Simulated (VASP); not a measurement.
# ZnS (F-43m) in VASP: vibrations by perturbation theory with PBE

Aim: the vibrations by perturbation theory of ZnS with PBE.

All numbers are computed with VASP 6.6.1; they aren't measurements. Logs are shortened: lines on timing, memory, paths and dates and some standing lists are left out, and cuts for length are marked.

### Step 1. The cell of the first run

Symmetry: F-43m, No. 216, cubic system. The conventional cell has a = 5.442 Å, b = 5.442 Å, c = 5.442 Å, α = 90.00°, β = 90.00°, γ = 90.00°. Zn (site symmetry -43m) has 4 S at 2.36 Å within 3.1 Å. S (site symmetry -43m) has 4 Zn at 2.36 Å within 3.1 Å.

### Step 2. Vibrations by perturbation theory, PBE

File INCAR:

```
SYSTEM = ZnS
  ALGO = Normal
  EDIFF = 1E-8
  ENCUT = 500
  GGA = PE
  GGA_COMPAT = .FALSE.
  IBRION = 8
  ISIF = 2
  ISMEAR = 0
  LASPH = .TRUE.
  LCHARG = .FALSE.
  LEPSILON = .TRUE.
  LREAL = .FALSE.
  LWAVE = .FALSE.
  NBANDS = 16
  NELM = 120
  NSW = 1
  PREC = Accurate
  SIGMA = 0.01
```

File KPOINTS:

```
k-points
0
G
  6 6 6
  0 0 0
```

File POSCAR:

```
ZnS
1.0
    0.0000000000      2.7211787029      2.7211787029
    2.7211787029      0.0000000000      2.7211787029
    2.7211787029      2.7211787029      0.0000000000
Zn S
1 1
Direct
    0.0000000000      0.0000000000      0.0000000000
    0.2500000000      0.2500000000      0.2500000000
```

Potentials or basis: VASP PAW PBE potentials, release 64 (Zn, S).

Started as:

```console
cat potpaw_PBE.64/Zn/POTCAR potpaw_PBE.64/S/POTCAR > POTCAR
mpirun -np 1 vasp_std > vasp.out
```

OUTCAR:

```text
SYSTEM = ZnS
   EDIFF = 1E-8
   ENCUT = 500
   GGA = PE
   IBRION = 8
   ISIF = 2
   ISMEAR = 0
   LASPH = .TRUE.
   LEPSILON = .TRUE.
   LREAL = .FALSE.
   NELM = 120
   NSW = 1
   PREC = Accurate

 ion  position               nearest neighbor table
   1  0.000  0.000  0.000-   2 2.36   2 2.36   2 2.36   2 2.36
   2  0.250  0.250  0.250-   1 2.36   1 2.36   1 2.36   1 2.36

  LATTYP: Found a face centered cubic cell.
 ALAT       =     5.4423574058

  Lattice vectors:

 A1 = (   0.0000000000,   2.7211787029,   2.7211787029)
 A2 = (   2.7211787029,   0.0000000000,   2.7211787029)
 A3 = (   2.7211787029,   2.7211787029,   0.0000000000)

Analysis of symmetry for initial positions (statically):
=====================================================================
 Subroutine PRICEL returns:
 Original cell was already a primitive cell.

 Routine SETGRP: Setting up the symmetry group for a
 face centered cubic supercell.

 Subroutine GETGRP returns: Found 24 space group operations
 (whereof 24 operations were pure point group operations)
 out of a pool of 48 trial point group operations.

The static configuration has the point symmetry T_d .

Analysis of symmetry for dynamics (positions and initial velocities):
=====================================================================
 Subroutine PRICEL returns:
 Original cell was already a primitive cell.

 Routine SETGRP: Setting up the symmetry group for a
 face centered cubic supercell.

 Subroutine GETGRP returns: Found 24 space group operations
 (whereof 24 operations were pure point group operations)
 out of a pool of 48 trial point group operations.

The dynamic configuration has the point symmetry T_d .

 Subroutine INISYM returns: Found 24 space group operations
 (whereof 24 operations are pure point group operations),
 and found     1 'primitive' translations

----------------------------------------------------------------------------------------

                                     Primitive cell

  volume of cell :      40.2996

  direct lattice vectors                    reciprocal lattice vectors
     0.000000000  2.721178703  2.721178703    -0.183743905  0.183743905  0.183743905
     2.721178703  0.000000000  2.721178703     0.183743905 -0.183743905  0.183743905
     2.721178703  2.721178703  0.000000000     0.183743905  0.183743905 -0.183743905

  length of vectors
     3.848327827  3.848327827  3.848327827     0.318253778  0.318253778  0.318253778

  position of ions in fractional coordinates (direct lattice)
     0.000000000  0.000000000  0.000000000
     0.250000000  0.250000000  0.250000000

  ion indices of the primitive-cell ions
   primitive index   ion index
                 1           1
                 2           2

----------------------------------------------------------------------------------------

 KPOINTS: k-points

Automatic generation of k-mesh.
 Grid dimensions read from file:
 generate k-points for:    6    6    6

 Generating k-lattice:

  Cartesian coordinates                     Fractional coordinates (reciprocal lattice)
[... 442 lines left out ...]
  ---------------------------------------------------
  ---------------------------------------------------
  free energy    TOTEN  =        -0.64402013 eV

  energy without entropy =       -0.64402013

------------------------ aborting loop because EDIFF is reached ----------------------------------------

--------------------------------------- Ionic step        2  -------------------------------------------

------------------------ aborting loop because EDIFF is reached ----------------------------------------

--------------------------------------- Ionic step        3  -------------------------------------------

------------------------ aborting loop because EDIFF is reached ----------------------------------------

 PIEZOELECTRIC TENSOR FIELD DIRECTION 3  (e Angst)
 -----------------------------------------------------------------------------
    -0.00003 -1.75077  0.00000           ( -0.00000  0.02644  0.00000)
    -1.75077 -0.00003  0.00000           (  0.02644 -0.00000  0.00000)
     0.00000  0.00000 -0.00107           (  0.00000  0.00000 -0.00000)

 PIEZOELECTRIC TENSOR FIELD DIRECTION 3  (C/m^2)
 -----------------------------------------------------------------------------
    -0.00001 -0.69605  0.00000
    -0.69605 -0.00001  0.00000
     0.00000  0.00000 -0.00043

--------------------------------------- Ionic step        4  -------------------------------------------

------------------------ aborting loop because EDIFF is reached ----------------------------------------

[... ionic steps 5 to 6 ...]

--------------------------------------- Ionic step        7  -------------------------------------------

 Free energy of the ion-electron system (eV)
  ---------------------------------------------------
  ---------------------------------------------------
  free energy    TOTEN  =        -0.10582320 eV

  energy without entropy =       -0.10582320

------------------------ aborting loop because EDIFF is reached ----------------------------------------

 INTERNAL STRAIN TENSOR  FOR ION    2  DIRECTION 1   (eV/Angst):
 -----------------------------------------------------------------------------
     0.01016  0.00000  0.00000
     0.00000  0.00566 -4.82369
     0.00000 -4.82369  0.00566

 MACROSCOPIC STATIC DIELECTRIC TENSOR (including local field effects in DFT)
 ------------------------------------------------------
           6.349884    -0.000000    -0.000000
           0.000000     6.349884     0.000000
          -0.000000     0.000000     6.349884
 ------------------------------------------------------

 PIEZOELECTRIC TENSOR (including local field effects)  for field in x, y, z        (e  Angst)
          XX          YY          ZZ          XY          YZ          ZX
  --------------------------------------------------------------------------------
  x     0.00000     0.00000     0.00000     0.00000    -1.77298     0.00000
  y    -0.00000     0.00000    -0.00000     0.00000     0.00000    -1.77298
  z     0.00000     0.00000     0.00000    -1.77298     0.00000     0.00000

 PIEZOELECTRIC TENSOR (including local field effects)  for field in x, y, z        (C/m^2)
          XX          YY          ZZ          XY          YZ          ZX
  --------------------------------------------------------------------------------
  x     0.00000     0.00000     0.00000     0.00000    -0.70488     0.00000
  y    -0.00000     0.00000    -0.00000     0.00000     0.00000    -0.70488
  z     0.00000     0.00000     0.00000    -0.70488     0.00000     0.00000

 BORN EFFECTIVE CHARGES (including local field effects) (in |e|, cummulative output)
 ---------------------------------------------------------------------------------
 ion    1
    1     2.09037    -0.00000     0.00000
    2     0.00000     2.09037     0.00000
    3    -0.00000     0.00000     2.09037
 ion    2
    1    -2.09037     0.00000    -0.00000
    2    -0.00000    -2.09037    -0.00000
    3     0.00000    -0.00000    -2.09037

 INTERNAL STRAIN TENSOR FOR ION    2 for displacements in x,y,z  (eV/Angst):
          X           Y           Z          XY          YZ          ZX
  --------------------------------------------------------------------------------
  x    -0.00000     0.00000     0.00000     0.00000    -4.82369     0.00000
  y    -0.00000    -0.00000    -0.00000     0.00000     0.00000    -4.82369
  z     0.00000     0.00000    -0.00000    -4.82369     0.00000     0.00000

 SECOND DERIVATIVES (NOT SYMMETRIZED)
 ------------------------------------
               1X          1Y          1Z          2X          2Y          2Z
  1X    -5.320523    0.000000    0.000000    5.320523    0.000000    0.000000
  1Y     0.000000   -5.320523    0.000000    0.000000    5.320523    0.000000
  1Z     0.000000    0.000000   -5.320523    0.000000    0.000000    5.320523
  2X     5.399675    0.000000    0.000000   -5.399675    0.000000    0.000000
  2Y     0.000000    5.399675    0.000000    0.000000   -5.399675    0.000000
  2Z     0.000000    0.000000    5.399675    0.000000    0.000000   -5.399675

 Eigenvectors and eigenvalues of the dynamical matrix
 ----------------------------------------------------

   1 f  =    7.812922 THz    49.090039 2PiTHz  260.611036 cm-1    32.311636 meV
             X         Y         Z           dx          dy          dz
      0.000000  0.000000  0.000000     0.000000    0.570774    0.000000
      1.360589  1.360589  1.360589     0.000000   -0.821107    0.000000
[... 21 lines left out ...]
   6 f/i=    0.027036 THz     0.169874 2PiTHz    0.901831 cm-1     0.111813 meV
             X         Y         Z           dx          dy          dz
      0.000000  0.000000  0.000000     0.000000    0.000000    0.821107
      1.360589  1.360589  1.360589     0.000000    0.000000    0.570774

--------------------------------------------------------------------------------------------------------

 MACROSCOPIC STATIC DIELECTRIC TENSOR IONIC CONTRIBUTION
 ------------------------------------------------------
           3.660383     0.000000    -0.000000
           0.000000     3.660383    -0.000000
          -0.000000    -0.000000     3.660383
 ------------------------------------------------------

 ELASTIC MODULI CONTR FROM IONIC RELAXATION (kBar)
 Direction    XX          YY          ZZ          XY          YZ          ZX
 --------------------------------------------------------------------------------
 XX          -0.0000      0.0000      0.0000      0.0000     -0.0000     -0.0000
 YY           0.0000     -0.0000     -0.0000      0.0000      0.0000     -0.0000
 ZZ           0.0000     -0.0000     -0.0000     -0.0000      0.0000     -0.0000
 XY           0.0000      0.0000     -0.0000   -172.2212      0.0000      0.0000
 YZ          -0.0000      0.0000      0.0000      0.0000   -172.2212     -0.0000
 ZX          -0.0000     -0.0000     -0.0000      0.0000     -0.0000   -172.2212
 --------------------------------------------------------------------------------

 PIEZOELECTRIC TENSOR IONIC CONTR  for field in x, y, z        (C/m^2)
          XX          YY          ZZ          XY          YZ          ZX
  --------------------------------------------------------------------------------
  x     0.00000    -0.00000    -0.00000    -0.00000     0.74710     0.00000
  y     0.00000     0.00000     0.00000    -0.00000     0.00000     0.74710
  z    -0.00000    -0.00000     0.00000     0.74710    -0.00000    -0.00000
```

Run time: 4.3 min. Hardware: 1 thread of Intel Xeon 8259CL, shared host; peak memory 0.22 GiB.

What came out:

| Item | Value |
| --- | --- |
| Electronic dielectric tensor (diagonal) | 6.35 |
| Born charges (mean of the diagonal) | Zn +2.09; S -2.09 e |
| Highest phonon frequency at Γ, LO-TO splitting left out | 261 cm⁻¹ |

Phonon frequencies in cm⁻¹ (negative: imaginary):
| q point | frequencies |
| --- | --- |
| (0.000, 0.000, 0.000) | -1 -1 -1 261 261 261 |

Electronic dielectric tensor:
```
6.35 0.00 0.00
0.00 6.35 0.00
0.00 0.00 6.35
```

Born effective charge tensors (e):
atom 1, Zn
```
2.09 0.00 0.00
0.00 2.09 0.00
0.00 0.00 2.09
```
atom 2, S
```
-2.09  0.00  0.00
 0.00 -2.09  0.00
 0.00  0.00 -2.09
```
